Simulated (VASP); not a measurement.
# CdIn15O24 (a cell with a defect) in VASP: single point with PBEsol

Aim: the single point of CdIn15O24 (a cell with a defect) with PBEsol.

Everything below comes from runs of VASP 6.6.1. Logs are shortened: lines on timing, memory, paths and dates and some standing lists are left out, and cuts for length are marked.

## Step 1: The cell of the first run

The cell holds a defect, 40 atoms: a = 8.000 Å, b = 8.000 Å, c = 8.000 Å, α = 87.11°, β = 87.11°, γ = 87.11°.

## Step 2: Single point, PBEsol

File INCAR:

```
  PREC = Accurate
  ENCUT = 520
  EDIFF = 1E-6
  ISMEAR = 0
  SIGMA = 0.02
  LREAL = Auto
  LASPH = True
  NELM = 100
  ALGO = Normal
  ISIF = 2
  LWAVE = False
  LCHARG = True
  GGA = PS
  LELF = True
  LVHAR = True
  NELECT = 352.0
  NBANDS = 202
```

File KPOINTS:

```
Automatic mesh
0
Gamma
  2 2 2
  0.5 0.5 0.5
```

File POSCAR:

```
CdIn15O24
1.0
   -5.5124373156     -3.1826071681      4.8456979816
    5.5124373156     -3.1826071681      4.8456979816
    0.0000000000      6.3652143361      4.8456979816
Cd In O
1 15 24
Direct
    0.6349190669      0.6349190669      0.6349190669
    0.1419555255      0.1411704649      0.6442793639
    0.1411704649      0.6442793639      0.1419555255
    0.6442793639      0.1419555255      0.1411704649
    0.8523505058      0.8523505058      0.8523505058
    0.3576166494      0.3564232422      0.8584805259
    0.3564232422      0.8584805259      0.3576166494
    0.8584805259      0.3576166494      0.3564232422
    0.3573074971      0.3573074971      0.3573074971
    0.8554296707      0.8560449537      0.3594857098
    0.8560449537      0.3594857098      0.8554296707
    0.3594857098      0.8554296707      0.8560449537
    0.1416669822      0.1416669822      0.1416669822
    0.6436576618      0.6426522640      0.1434395953
    0.6426522640      0.1434395953      0.6436576618
    0.1434395953      0.6436576618      0.6426522640
    0.6020934371      0.2512367743      0.3976272216
    0.1008974234      0.7501604321      0.3964208104
    0.1021003662      0.2514331567      0.8985786394
    0.6008086600      0.7535541598      0.9057584334
    0.2512367743      0.3976272216      0.6020934371
    0.7535541598      0.9057584334      0.6008086600
    0.7501604321      0.3964208104      0.1008974234
    0.2514331567      0.8985786394      0.1021003662
    0.3976272216      0.6020934371      0.2512367743
    0.8985786394      0.1021003662      0.2514331567
    0.9057584334      0.6008086600      0.7535541598
    0.3964208104      0.1008974234      0.7501604321
    0.3862197197      0.7567220350      0.6019160695
    0.9003743186      0.2531953420      0.6010296646
    0.8996018026      0.7540507751      0.0999748386
    0.3980404157      0.2479358566      0.1033899683
    0.6019160695      0.3862197197      0.7567220350
    0.0999748386      0.8996018026      0.7540507751
    0.1033899683      0.3980404157      0.2479358566
    0.6010296646      0.9003743186      0.2531953420
    0.7567220350      0.6019160695      0.3862197197
    0.2479358566      0.1033899683      0.3980404157
    0.2531953420      0.6010296646      0.9003743186
    0.7540507751      0.0999748386      0.8996018026
```

Potentials or basis: VASP PAW PBE potentials, release 64 (Cd, In_d, O).

Launch:

```sh
cat potpaw_PBE.64/Cd/POTCAR potpaw_PBE.64/In_d/POTCAR potpaw_PBE.64/O/POTCAR > POTCAR
mpirun -np 1 vasp_std > vasp.out
```

OUTCAR:

```text
PREC = Accurate
   ENCUT = 520
   EDIFF = 1E-6
   ISMEAR = 0
   LREAL = Auto
   LASPH = True
   NELM = 100
   ISIF = 2
   GGA = PS
   NELECT = 352.0

 ion  position               nearest neighbor table
   1  0.635  0.635  0.635-  29 2.19  37 2.19  33 2.19  20 2.41  27 2.41  22 2.41   5 3.16  11 3.26
                            12 3.26  10 3.26   7 3.57   8 3.57   6 3.57
   2  0.142  0.141  0.644-  34 2.12  30 2.13  38 2.13  28 2.25  19 2.26  21 2.27   6 3.13  12 3.26
                            11 3.26   9 3.28   7 3.61   8 3.63   5 3.64  13 3.98  16 3.98  15 3.99
   3  0.141  0.644  0.142-  31 2.12  39 2.13  35 2.13  18 2.25  24 2.26  25 2.27   7 3.13  10 3.26
                            12 3.26   9 3.28   8 3.61   6 3.63   5 3.64  13 3.98  14 3.98  16 3.99
   4  0.644  0.142  0.141-  40 2.12  36 2.13  32 2.13  23 2.25  26 2.26  17 2.27   8 3.13  11 3.26
                            10 3.26   9 3.28   6 3.61   7 3.63   5 3.64  13 3.98  15 3.98  14 3.99
   5  0.852  0.852  0.852-  40 2.14  31 2.14  34 2.14  22 2.21  27 2.21  20 2.21   1 3.16  15 3.24
                            16 3.24  14 3.24   4 3.64   3 3.64   2 3.64  10 3.94  11 3.94  12 3.94
   6  0.358  0.356  0.858-  33 2.10  39 2.12  32 2.14  19 2.25  28 2.26  21 2.26   2 3.13  15 3.25
                            13 3.25  16 3.27   1 3.57   4 3.61   3 3.63  11 3.99   9 3.99  12 3.99
   7  0.356  0.858  0.358-  29 2.10  36 2.12  38 2.14  24 2.25  18 2.26  25 2.26   3 3.13  16 3.25
                            13 3.25  14 3.27   1 3.57   2 3.61   4 3.63  12 3.99   9 3.99  10 3.99
   8  0.858  0.358  0.356-  37 2.10  30 2.12  35 2.14  26 2.25  23 2.26  17 2.26   4 3.13  14 3.25
                            13 3.25  15 3.27   1 3.57   3 3.61   2 3.63  10 3.99   9 3.99  11 3.99
   9  0.357  0.357  0.357-  17 2.13  21 2.13  25 2.13  32 2.25  35 2.25  38 2.25  13 3.13   3 3.28
                             4 3.28   2 3.28  16 3.62  15 3.62  14 3.62   6 3.99   8 3.99   7 3.99
  10  0.855  0.856  0.359-  22 2.11  18 2.13  26 2.15  37 2.21  36 2.25  31 2.27  14 3.11   1 3.26
[... 35 lines left out ...]
  39  0.253  0.601  0.900-   6 2.12   3 2.13  12 2.25  16 2.28
  40  0.754  0.100  0.900-   4 2.12   5 2.14  11 2.27  15 2.28

  LATTYP: Found a trigonal (rhomboedric) cell.
 ALAT       =     7.9997964020
 COS(alpha) =     0.0503590032

  Lattice vectors:

 A1 = (  -5.5124373156,  -3.1826071681,   4.8456979816)
 A2 = (   5.5124373156,  -3.1826071681,   4.8456979816)
 A3 = (   0.0000000000,   6.3652143361,   4.8456979816)

Analysis of symmetry for initial positions (statically):
=====================================================================
 Subroutine PRICEL returns:
 Original cell was already a primitive cell.

 Routine SETGRP: Setting up the symmetry group for a
 trigonal (rhombohedral) supercell.

 Subroutine GETGRP returns: Found  3 space group operations
 (whereof  3 operations were pure point group operations)
 out of a pool of 12 trial point group operations.

The static configuration has the point symmetry C_3 .

Analysis of symmetry for dynamics (positions and initial velocities):
=====================================================================
 Subroutine PRICEL returns:
 Original cell was already a primitive cell.

 Routine SETGRP: Setting up the symmetry group for a
 trigonal (rhombohedral) supercell.

 Subroutine GETGRP returns: Found  3 space group operations
 (whereof  3 operations were pure point group operations)
 out of a pool of 12 trial point group operations.

The dynamic configuration has the point symmetry C_3 .

 Subroutine INISYM returns: Found  3 space group operations
 (whereof  3 operations are pure point group operations),
 and found     1 'primitive' translations

----------------------------------------------------------------------------------------

                                     Primitive cell

  volume of cell :     510.0753

  direct lattice vectors                    reciprocal lattice vectors
    -5.512437316 -3.182607168  4.845697982    -0.090703979 -0.052367967  0.068789540
     5.512437316 -3.182607168  4.845697982     0.090703979 -0.052367967  0.068789540
     0.000000000  6.365214336  4.845697982     0.000000000  0.104735934  0.068789540

  length of vectors
     7.999796402  7.999796402  7.999796402     0.125306092  0.125306092  0.125306092

  position of ions in fractional coordinates (direct lattice)
     0.634919067  0.634919067  0.634919067
     0.141955526  0.141170465  0.644279364
     0.141170465  0.644279364  0.141955526
     0.644279364  0.141955526  0.141170465
     0.852350506  0.852350506  0.852350506
     0.357616649  0.356423242  0.858480526
[... 32 lines left out ...]
     0.253195342  0.601029665  0.900374319
     0.754050775  0.099974839  0.899601803

  ion indices of the primitive-cell ions
   primitive index   ion index
                 1           1
                 2           2
                 3           3
                 4           4
                 5           5
                 6           6
[... 32 lines left out ...]
                39          39
                40          40

----------------------------------------------------------------------------------------

 KPOINTS: Automatic mesh

Automatic generation of k-mesh.
 Grid dimensions read from file:
 generate k-points for:    2    2    2

 Generating k-lattice:

  Cartesian coordinates                     Fractional coordinates (reciprocal lattice)
    -0.045351990 -0.026183983  0.034394770     0.500000000 -0.000000000  0.000000000
     0.045351990 -0.026183983  0.034394770    -0.000000000  0.500000000  0.000000000
     0.000000000  0.052367967  0.034394770     0.000000000  0.000000000  0.500000000

  Length of vectors
     0.062653046  0.062653046  0.062653046

  Shift w.r.t. Gamma in fractional coordinates (k-lattice)
     0.500000000  0.500000000  0.500000000

 Subroutine IBZKPT returns following result:
 ===========================================

 Found      2 irreducible k-points:

 Following reciprocal coordinates:
            Coordinates               Weight
  0.250000  0.250000  0.250000      2.000000
 -0.250000  0.250000  0.250000      6.000000
   k-points           NKPTS =      2   k-points in BZ     NKDIM =      2   number of bands    NBANDS=    202
   number of dos      NEDOS =    301   number of ions     NIONS =     40
   total plane-waves  NPLWV = 216000
   dimension x,y,z NGX =    60 NGY =   60 NGZ =   60
   dimension x,y,z NGXF=   120 NGYF=  120 NGZF=  120
   ions per type =               1  15  24
   NGX,Y,Z   is equivalent  to a cutoff of  12.47, 12.47, 12.47 a.u.
   NGXF,Y,Z  is equivalent  to a cutoff of  24.94, 24.94, 24.94 a.u.
 SYSTEM =  unknown system
   PREC   = accura    normal or accurate (medium, high low for compatibility)
   ISTART =      0    job   : 0-new  1-cont  2-samecut
   ICHARG =      2    charge: 1-file 2-atom 10-const
   ISPIN  =      1    spin polarized calculation?
   LNONCOLLINEAR =      F non collinear calculations
   LSORBIT =      F    spin-orbit coupling
   LASPH  =      T    aspherical Exc in radial PAW
   ENCUT  =  520.0 eV  38.22 Ry    6.18 a.u.  14.87 14.87 14.87*2*pi/ulx,y,z
   NELM   =    100;   NELMIN=  2; NELMDL= -5     # of ELM steps
   EDIFF  = 0.1E-05   stopping-criterion for ELM
   LREAL  =      T    real-space projection
   EDIFFG = 0.1E-04   stopping-criterion for IOM
   NSW    =      0    number of steps for IOM
   IBRION =     -1    ionic relax: 0-MD 1-quasi-New 2-CG
   NFREE  =      0    steps in history (QN), initial steepest desc. (CG)
   ISIF   =      2    stress and relaxation
   ISYM   =      2    0-nonsym 1-usesym 2-fastsym
   POTIM  = 0.5000    time-step for ionic-motion
   TEBEG  =    0.0;   TEEND  =   0.0 temperature during run
   PSTRESS=    0.0 pullay stress
   NELECT =     352.0000    total number of electrons
   NUPDOWN=      -1.0000    fix difference up-down
   EMIN   =  10.00;   EMAX   =-10.00  energy-range for DOS
   EFERMI =   0.00;   METHOD = LEGACY
   ISMEAR =     0;   SIGMA  =   0.02  broadening in eV -4-tet -1-fermi 0-gaus
   EFERMI_NEDOS =   21; number of points for ismear=-14 and -15
   IALGO  =     38    algorithm
   IMIX   =      4    mixing-type and parameters
     AMIX     =   0.40;   BMIX     =  1.00
     AMIX_MAG =   1.60;   BMIX_MAG =  1.00
  volume/ion in A,a.u.               =      12.75        86.05
  Fermi-wavevector in a.u.,A,eV,Ry     =   1.446697  2.733861 28.476077  2.092933
  Thomas-Fermi vector in A             =   2.564736
   LORBIT       =      0    0 simple, 1 ext, 2 COOP (PROOUT), +10 PAW based schemes
   GGA     = PS    functional components
   LHFCALC =     F    Hartree Fock is set to
   AEXX    =    0.0000 exact exchange contribution
   IVDW    =     0    specifies the selected vdW correction
   LEPSILON=     F    determine dielectric tensor
   LRPA    =     F    only Hartree local field effects (RPA)
 non-spin polarized calculation
 Gauss-broadening in eV      SIGMA  =   0.02
  energy-cutoff  :      520.00
  volume of cell :      510.08
 maximum number of plane-waves:     13738
   NGX = 29   NGY = 29   NGZ = 29

 number of electron     352.0000088 magnetization

 Free energy of the ion-electron system (eV)
  ---------------------------------------------------
  ext. energy  EPLUGINS =         0.00000000
  ---------------------------------------------------
  free energy    TOTEN  =      -227.42888404 eV

  energy without entropy =     -227.42888404  energy(sigma->0) =     -227.42888404

 E-fermi :   5.4628     XC(G=0): -11.4731

 val. band max:        5.3416280175   @ k =   0.2500   0.2500   0.2500
 cond. band min:       7.6546624069   @ k =   0.2500   0.2500   0.2500
 fundamental gap:      2.3130343894
 Fermi energy:         5.4627863714

 k-point     1 :       0.2500    0.2500    0.2500
  band No.  band energies     occupation
      1     -12.3301      2.00000
      2     -12.0267      2.00000
      3     -12.0139      2.00000
      4     -11.9739      2.00000
      5     -11.8131      2.00000
      6     -11.7397      2.00000
[... 180 lines left out ...]
    187      10.8992      0.00000
    188      11.3438      0.00000

 k-point     2 :      -0.2500    0.2500    0.2500
  band No.  band energies     occupation
      1     -12.3209      2.00000
      2     -12.0338      2.00000
      3     -12.0302      2.00000
      4     -11.9800      2.00000
      5     -11.7847      2.00000
      6     -11.7568      2.00000
[... 180 lines left out ...]
    187      11.1232      0.00000
    188      11.1477      0.00000
 [bands above 188 left out]

------------------------ aborting loop because EDIFF is reached ----------------------------------------

  FORCE on cell =-STRESS in cart. coord.  units (eV):
  Direction    XX          YY          ZZ          XY          YZ          ZX
  --------------------------------------------------------------------------------------
  -------------------------------------------------------------------------------------
  Total       17.1384332     17.1384332     16.4144268     -0.0000000     -0.0000000     -0.0000000
  in kB       53.8328539     53.8328539     51.5587062     -0.0000001     -0.0000000     -0.0000000
  external PRESSURE =      53.0748047 kB  Pullay stress =       0.0000000 kB

 VOLUME and BASIS-vectors are now :
 -----------------------------------------------------------------------------
  energy-cutoff  :      520.00
  volume of cell :      510.08
      direct lattice vectors                 reciprocal lattice vectors
    -5.512437316 -3.182607168  4.845697982    -0.090703979 -0.052367967  0.068789540
     5.512437316 -3.182607168  4.845697982     0.090703979 -0.052367967  0.068789540
     0.000000000  6.365214336  4.845697982     0.000000000  0.104735934  0.068789540

 POSITION                                       TOTAL-FORCE (eV/Angst)
 -----------------------------------------------------------------------------------
      0.00000     -0.00000      9.22988        -0.000000     -0.000000      0.009656
     -0.00433      3.19990      4.49393         0.004229     -0.014377      0.000640
      2.77336     -1.59620      4.49393        -0.014565      0.003527      0.000640
     -2.76903     -1.60370      4.49393         0.010337      0.010851      0.000640
      0.00000     -0.00000     12.39070        -0.000000     -0.000000      0.018812
     -0.00658      3.19190      7.61996         0.011464     -0.009723     -0.001390
[... 32 lines left out ...]
      1.91741      3.01241      8.50226         0.001631     -0.005805     -0.006057
     -3.60555      3.00813      8.49755        -0.001608     -0.011022      0.000675
 -----------------------------------------------------------------------------------
    total drift:                               -0.000001     -0.000001      0.009009

  FREE ENERGIE OF THE ION-ELECTRON SYSTEM (eV)
  ---------------------------------------------------
  free  energy   TOTEN  =      -227.4288840417 eV

  energy  without entropy=     -227.4288840417  energy(sigma->0) =     -227.42888404
```

Run time: 15 min. Hardware: 1 thread of Intel Xeon 8259CL, shared host; peak memory 0.56 GiB.

Results:

- Free energy: -227.4289 eV
- Largest force: 0.057 eV/Å

Forces in eV/Å, atoms in the order of the input:
```
Cd   0.000  0.000  0.010
In   0.004 -0.014  0.001
In  -0.015  0.004  0.001
In   0.010  0.011  0.001
In   0.000  0.000  0.019
In   0.011 -0.010 -0.001
In  -0.014 -0.005 -0.001
In   0.003  0.015 -0.001
In   0.000  0.000  0.010
In  -0.001 -0.005  0.002
In  -0.004  0.003  0.002
In   0.005  0.002  0.002
In   0.000  0.000  0.013
In   0.015 -0.003 -0.008
In  -0.010 -0.011 -0.008
In  -0.004  0.014 -0.008
O   -0.008 -0.008 -0.001
O   -0.009 -0.007  0.003
O    0.002 -0.009 -0.003
O    0.012  0.010  0.011
O   -0.003  0.011 -0.001
O    0.002 -0.015  0.011
O   -0.002  0.011  0.003
O   -0.008  0.003 -0.003
O    0.011 -0.002 -0.001
O    0.007  0.006 -0.003
O   -0.014  0.006  0.011
O    0.010 -0.004  0.003
O    0.056  0.005 -0.012
O    0.004  0.004 -0.006
O    0.010  0.004  0.001
O    0.003  0.007 -0.003
O   -0.033  0.045 -0.012
O   -0.009  0.007  0.001
O   -0.007 -0.001 -0.003
O   -0.006  0.001 -0.006
O   -0.023 -0.051 -0.012
O    0.005 -0.006 -0.003
O    0.002 -0.006 -0.006
O   -0.002 -0.011  0.001
```

Levels at points of the mesh, in eV from the Fermi level:
| k point | band 172 | band 173 | band 174 | band 175 | band 176 | band 177 | band 178 | band 179 | band 180 | band 181 |
| --- | --- | --- | --- | --- | --- | --- | --- | --- | --- | --- |
| (0.25, 0.25, 0.25) | -0.48 | -0.47 | -0.44 | -0.14 | -0.12 | 2.19 | 4.36 | 4.38 | 4.43 | 4.86 |

Caveat: the cell carries a net charge on a neutralising background, which shifts energy and pressure; the cell is charged against a uniform background, so pressure and absolute levels hang on convention; the PAW data sets were made with another functional, which shifts forces and pressure a little; spin-orbit coupling is left out, which moves the levels of the heavy elements.
